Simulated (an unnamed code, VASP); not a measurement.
CaScC6N6: VASP beside the unnamed code

```
Ca Sc C N
1.0
     0.00000    5.95064    5.95064
     5.95064    0.00000    5.95064
     5.95064    5.95064    0.00000
Ca Sc C N
1 1 6 6
Direct
  0.00000 0.00000 0.00000
  0.50000 0.50000 0.50000
  0.78268 0.21732 0.21732
  0.21732 0.78268 0.21732
  0.21732 0.21732 0.78268
  0.21732 0.78268 0.78268
  0.78268 0.21732 0.78268
  0.78268 0.78268 0.21732
  0.68428 0.31572 0.31572
  0.31572 0.68428 0.31572
  0.31572 0.31572 0.68428
  0.31572 0.68428 0.68428
  0.68428 0.31572 0.68428
  0.68428 0.68428 0.31572
```

Alike in both runs: functional PBE; k mesh 4 × 4 × 4; occupations gaussian, width 0.1 eV; no spin polarisation.

The unnamed code relaxed the structure, and its values are those at the end. VASP's run is a single point on that final structure, the one shown.

|  | VASP | unnamed code |
| --- | --- | --- |
| version | VASP 6.6.1 | unnamed code |
| potentials or method | VASP PAW PBE potentials, release 64 (Ca_sv, Sc_sv, C_h, N_h) | scalar-relativistic, plane waves, PAW |
| plane-wave cutoff (eV) | 1330 | 420 |
| valence electrons in the cell | 75 | 75 |

The unnamed code gave:

- gap on the k mesh at the Fermi level (eV): none
- pressure (GPa): 0.0
- rms of the force components (eV/Å): 0.005

**Question.** What did VASP give for the same quantities?

**Answer.** gap on the k mesh at the Fermi level (eV): none; pressure (GPa): 0.1; rms of the force components (eV/Å): 0.007.

A gap of «none» marks a metal or a gap that the smearing closes.

Run times:

- unnamed code: 116 s of wall time on 1 thread of an Intel Xeon Platinum 8259CL (Skylake/Cascade Lake), started by `dft run input.yaml --threads 1 --pin off --max-ram 2560MiB --backend cpu --events-out ev --progress --plain --runs-dir out`.

Each time is that of a single run on a host shared with other jobs, which can slow it. The unnamed code's time covers its whole relaxation, of 10 steps. The unnamed code was a development build.
